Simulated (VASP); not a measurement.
# SiC (P1) in VASP: notebook

SiC is run at these levels: PBE; tasks: single point.

All numbers are computed with VASP 6.6.1; they aren't measurements. Logs are shortened: lines on timing, memory, paths and dates and some standing lists are left out, and cuts for length are marked.

### 1 The cell of the first run

The typed cell holds 4 atoms: a = 3.092 Å, b = 3.092 Å, c = 5.074 Å, α = 90.00°, β = 90.00°, γ = 120.00°.

### 2 Single point, PBE (atom 3 (C) moved by (-0.100, -0.100) A along [1 1 0] and z)

INCAR

```
SYSTEM = SiC
  ALGO = Normal
  EDIFF = 1E-7
  ENCUT = 520
  GGA = PE
  ISIF = 2
  ISMEAR = 0
  LASPH = .True.
  LCHARG = .False.
  LREAL = .False.
  LWAVE = .False.
  NBANDS = 16
  NELM = 80
  PREC = Accurate
  SIGMA = 0.05
```

KPOINTS

```
k-points
0
Gamma
  12 12 6
  0 0 0
```

POSCAR

```
SiC
1.0
    3.0917664073      0.0000000000      0.0000000000
   -1.5458832036      2.6775482513      0.0000000000
    0.0000000000      0.0000000000      5.0740211774
Si C
2 2
Direct
    0.3333333333      0.6666666667      0.0045635313
    0.6666666667      0.3333333333      0.5045635313
    0.2972583223      0.6402579257      0.3607282340
    0.6666666667      0.3333333333      0.8804364687
```

Potentials or basis: VASP PAW PBE potentials, release 64 (Si, C).

The run is started by

```console
$ cat potpaw_PBE.64/Si/POTCAR potpaw_PBE.64/C/POTCAR > POTCAR
$ mpirun -np 1 vasp_std > vasp.out
```

OUTCAR:

```text
SYSTEM = SiC
   EDIFF = 1E-7
   ENCUT = 520
   GGA = PE
   ISIF = 2
   ISMEAR = 0
   LASPH = .True.
   LREAL = .False.
   NELM = 80
   PREC = Accurate

 ion  position               nearest neighbor table
   1  0.333  0.667  0.005-   3 1.81   4 1.89   4 1.89   4 1.89   2 3.10   2 3.10   2 3.10   2 3.10
                             2 3.10   2 3.10
   2  0.667  0.333  0.505-   3 1.84   4 1.91   3 1.95   3 2.00   1 3.10   1 3.10   1 3.10   1 3.10
                             1 3.10   1 3.10
   3  0.297  0.640  0.361-   1 1.81   2 1.84   2 1.95   2 2.00
   4  0.667  0.333  0.880-   1 1.89   1 1.89   1 1.89   2 1.91

  LATTYP: Found a hexagonal cell.
 ALAT       =     3.0917664073
 C/A-ratio  =     1.6411398886

  Lattice vectors:

 A1 = (   3.0917664073,   0.0000000000,   0.0000000000)
 A2 = (  -1.5458832036,   2.6775482513,   0.0000000000)
 A3 = (   0.0000000000,   0.0000000000,   5.0740211774)

Analysis of symmetry for initial positions (statically):
=====================================================================
 Subroutine PRICEL returns:
 Original cell was already a primitive cell.

 Routine SETGRP: Setting up the symmetry group for a
 hexagonal supercell.

 Subroutine GETGRP returns: Found  1 space group operations
 (whereof  1 operations were pure point group operations)
 out of a pool of 24 trial point group operations.

The static configuration has the point symmetry C_1 .

Analysis of symmetry for dynamics (positions and initial velocities):
=====================================================================
 Subroutine PRICEL returns:
 Original cell was already a primitive cell.

 Routine SETGRP: Setting up the symmetry group for a
 hexagonal supercell.

 Subroutine GETGRP returns: Found  1 space group operations
 (whereof  1 operations were pure point group operations)
 out of a pool of 24 trial point group operations.

The dynamic configuration has the point symmetry C_1 .

 Subroutine INISYM returns: Found  1 space group operations
 (whereof  1 operations are pure point group operations),
 and found     1 'primitive' translations

----------------------------------------------------------------------------------------

                                     Primitive cell

  volume of cell :      42.0045

  direct lattice vectors                    reciprocal lattice vectors
     3.091766407  0.000000000  0.000000000     0.323439700  0.186737998  0.000000000
[... 91 lines left out ...]
   LREAL  =      F    real-space projection
   EDIFFG = 0.1E-05   stopping-criterion for IOM
   NSW    =      0    number of steps for IOM
   IBRION =     -1    ionic relax: 0-MD 1-quasi-New 2-CG
   NFREE  =      0    steps in history (QN), initial steepest desc. (CG)
   ISIF   =      2    stress and relaxation
   ISYM   =      2    0-nonsym 1-usesym 2-fastsym
   POTIM  = 0.5000    time-step for ionic-motion
   TEBEG  =    0.0;   TEEND  =   0.0 temperature during run
   PSTRESS=    0.0 pullay stress
   NELECT =      16.0000    total number of electrons
   NUPDOWN=      -1.0000    fix difference up-down
   EMIN   =  10.00;   EMAX   =-10.00  energy-range for DOS
   EFERMI =   0.00;   METHOD = LEGACY
   ISMEAR =     0;   SIGMA  =   0.05  broadening in eV -4-tet -1-fermi 0-gaus
   EFERMI_NEDOS =   21; number of points for ismear=-14 and -15
   IALGO  =     38    algorithm
   IMIX   =      4    mixing-type and parameters
     AMIX     =   0.40;   BMIX     =  1.00
     AMIX_MAG =   1.60;   BMIX_MAG =  1.00
  volume/ion in A,a.u.               =      10.50        70.87
  Fermi-wavevector in a.u.,A,eV,Ry     =   1.186723  2.242582 19.161245  1.408312
  Thomas-Fermi vector in A             =   2.322890
   LORBIT       =      0    0 simple, 1 ext, 2 COOP (PROOUT), +10 PAW based schemes
   GGA     = PE    functional components
   LHFCALC =     F    Hartree Fock is set to
   AEXX    =    0.0000 exact exchange contribution
   IVDW    =     0    specifies the selected vdW correction
   LEPSILON=     F    determine dielectric tensor
   LRPA    =     F    only Hartree local field effects (RPA)
 non-spin polarized calculation
 Gauss-broadening in eV      SIGMA  =   0.05
  energy-cutoff  :      520.00
  volume of cell :       42.00
 maximum number of plane-waves:      1170
   NGX = 11   NGY = 11   NGZ = 19

 number of electron      16.0000000 magnetization

 Free energy of the ion-electron system (eV)
  ---------------------------------------------------
  ext. energy  EPLUGINS =         0.00000000
  ---------------------------------------------------
  free energy    TOTEN  =       -29.90203901 eV

  energy without entropy =      -29.90203901  energy(sigma->0) =      -29.90203901

 E-fermi :   8.5905     XC(G=0): -11.2861

 val. band max:        8.3644504664   @ k =   0.0000   0.0000   0.0000
 cond. band min:      10.1386578609   @ k =   0.3333   0.3333   0.0000
 fundamental gap:      1.7742073946
 Fermi energy:         8.5905251399

 k-point     1 :       0.0000    0.0000    0.0000
  band No.  band energies     occupation
      1      -7.3696      2.00000
      2      -3.7742      2.00000
      3      -0.7059      2.00000
      4       6.6434      2.00000
      5       6.9993      2.00000
      6       7.6443      2.00000
[... 433 lines left out ...]
      3       0.0094      2.00000
      4       3.9073      2.00000
      5       5.1332      2.00000
      6       6.2549      2.00000
[... 8 lines left out ...]
     15      17.6803      0.00000
     16      18.6067      0.00000

 [... further k-points ...]

------------------------ aborting loop because EDIFF is reached ----------------------------------------

  FORCE on cell =-STRESS in cart. coord.  units (eV):
  Direction    XX          YY          ZZ          XY          YZ          ZX
  --------------------------------------------------------------------------------------
  -------------------------------------------------------------------------------------
  Total        0.2437987     -0.6503633      1.3786244      0.5179507     -0.4149060     -0.5383077
  in kB        9.2992011    -24.8067768     52.5848067     19.7561717    -15.8257395    -20.5326472
  external PRESSURE =      12.3590770 kB  Pullay stress =       0.0000000 kB

 VOLUME and BASIS-vectors are now :
 -----------------------------------------------------------------------------
  energy-cutoff  :      520.00
  volume of cell :       42.00
      direct lattice vectors                 reciprocal lattice vectors
     3.091766407  0.000000000  0.000000000     0.323439700  0.186737998  0.000000000
    -1.545883204  2.677548251  0.000000000     0.000000000  0.373475996  0.000000000
     0.000000000  0.000000000  5.074021177     0.000000000  0.000000000  0.197082347

 POSITION                                       TOTAL-FORCE (eV/Angst)
 -----------------------------------------------------------------------------------
     -0.00000      1.78503      0.02316        -0.112826     -0.110342     -1.138758
      1.54588      0.89252      2.56017        -1.154456     -0.942643     -0.764685
     -0.07071      1.71432      1.83034         1.267482      1.048672      2.503365
      1.54588      0.89252      4.46735        -0.000200      0.004313     -0.599922
 -----------------------------------------------------------------------------------
    total drift:                                0.000006     -0.000003     -0.000110

  FREE ENERGIE OF THE ION-ELECTRON SYSTEM (eV)
  ---------------------------------------------------
  free  energy   TOTEN  =       -29.9020390139 eV

  energy  without entropy=      -29.9020390139  energy(sigma->0) =      -29.90203901
```

OSZICAR:

```text
N       E                     dE             d eps       ncg     rms          rms(c)
DAV:   1     0.256768920445E+02    0.25677E+02   -0.71087E+03 13952   0.893E+02
DAV:   2    -0.310580652888E+02   -0.56735E+02   -0.51596E+02 19768   0.157E+02
DAV:   3    -0.335931007876E+02   -0.25350E+01   -0.25252E+01 18384   0.308E+01
DAV:   4    -0.336119684074E+02   -0.18868E-01   -0.18864E-01 17216   0.326E+00
DAV:   5    -0.336121564195E+02   -0.18801E-03   -0.18801E-03 18384   0.308E-01    0.124E+01
DAV:   6    -0.299785101070E+02    0.36336E+01   -0.65471E+00 17776   0.158E+01    0.552E+00
DAV:   7    -0.299205487922E+02    0.57961E-01   -0.10947E+00 20280   0.609E+00    0.249E+00
DAV:   8    -0.299031492684E+02    0.17400E-01   -0.42820E-02 16056   0.135E+00    0.661E-01
DAV:   9    -0.299017009934E+02    0.14483E-02   -0.70224E-03 18856   0.584E-01    0.126E-01
DAV:  10    -0.299019973481E+02   -0.29635E-03   -0.94535E-04 17480   0.182E-01    0.594E-02
DAV:  11    -0.299020377855E+02   -0.40437E-04   -0.78105E-05 16144   0.637E-02    0.134E-02
DAV:  12    -0.299020382567E+02   -0.47123E-06   -0.53853E-06 19528   0.153E-02    0.554E-03
DAV:  13    -0.299020388183E+02   -0.56155E-06   -0.72478E-07 16824   0.543E-03    0.168E-03
DAV:  14    -0.299020389771E+02   -0.15885E-06   -0.33936E-08 10200   0.125E-03    0.774E-04
DAV:  15    -0.299020390139E+02   -0.36786E-07   -0.19353E-08  8464   0.985E-04
   1 F= -.29902039E+02 E0= -.29902039E+02  d E =-.431730E-13
```

stdout:

```text
POSCAR found type information on POSCAR SiC
 POSCAR found :  2 types and       4 ions
 scaLAPACK will be used
 LDA part: xc-table for (Slater+PW92), standard interpolation
 POSCAR, INCAR and KPOINTS ok, starting setup
 FFT: planning ... GRIDC
 FFT: planning ... GRID_SOFT
 FFT: planning ... GRID
 WAVECAR not read
 entering main loop
```

Run time: 2.6 min. Hardware: 1 thread of Intel Xeon Platinum 8488C (Sapphire Rapids), shared host; peak memory 0.35 GiB.

What came out:

```
Free energy            : -29.9020 eV
Pressure               : 1.2 GPa
Largest force          : 2.996 eV/Å
Band gap on the k mesh : 1.77 eV (least direct gap 3.71 eV)
```

Forces on the atoms (eV/Å):
```
Si  -0.113 -0.110 -1.139
Si  -1.154 -0.943 -0.765
C    1.267  1.049  2.503
C    0.000  0.004 -0.600
```

Caveat: the cell differs from its parent crystal (atom 3 (C) moved by (-0.100, -0.100) A along [1 1 0] and z); the stress differs along the axes, from -2 to 5 GPa; forces of over 1 eV/Å act on the atoms, so gaps and moduli don't describe the material at rest. A k mesh can miss the band edges.

[end of part 1 of 2]
